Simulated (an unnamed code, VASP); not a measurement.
# GaGe: VASP beside the unnamed code

```xyz
2
Lattice="0.0000 2.7607 2.7607 2.7607 0.0000 2.7607 2.7607 2.7607 0.0000" Properties=species:S:1:pos:R:3 pbc="T T T"
Ga    0.0000    0.0000    0.0000
Ge    1.3804    1.3804    1.3804
```

Alike in both runs: task single point; functional LDA; k mesh 6 × 6 × 6; occupations fermi-dirac, width 0.0589 eV; no spin polarisation.

|  | VASP | unnamed code |
| --- | --- | --- |
| version | VASP 6.6.1 | unnamed code |
| potentials or method | VASP PAW LDA potentials, release 64 (Ga_d, Ge_d), cutoff 500 eV | PAW plane waves |
| valence electrons in the cell | 27 | 27 |

The unnamed code gave:

| Item | Value |
| --- | --- |
| gap on the k mesh at the Fermi level (eV) | none |
| pressure (GPa) | 4.5 |

Problem. Which values does VASP return?

Solution. gap on the k mesh at the Fermi level (eV): none; pressure (GPa): 4.7.

LDA's correlation is that of Perdew and Zunger in VASP and of Perdew and Wang (1992) in the unnamed code. A gap of «none» marks a metal or a gap that the smearing closes. The unnamed code's warnings: force scf threshold loose, stress scf threshold loose.

How long it took:

|  | VASP | unnamed code |
| --- | --- | --- |
| wall time | not given | 1.6 s |
| run on | 1 core | 1 thread |
| processor | AMD EPYC 7R13 | Arm Neoverse V1 |
| launch command | `mpirun -np 1 vasp_std > vasp.out` | `dft run input.yaml --threads 1 --pin off --max-ram 2560MiB --backend cpu --events-out ev --progress --plain --runs-dir out` |

Each run was timed once on a host shared with other jobs, which can slow it. A time includes anything else that the run computed. The unnamed code was a development build. These times show the scale of the cost.
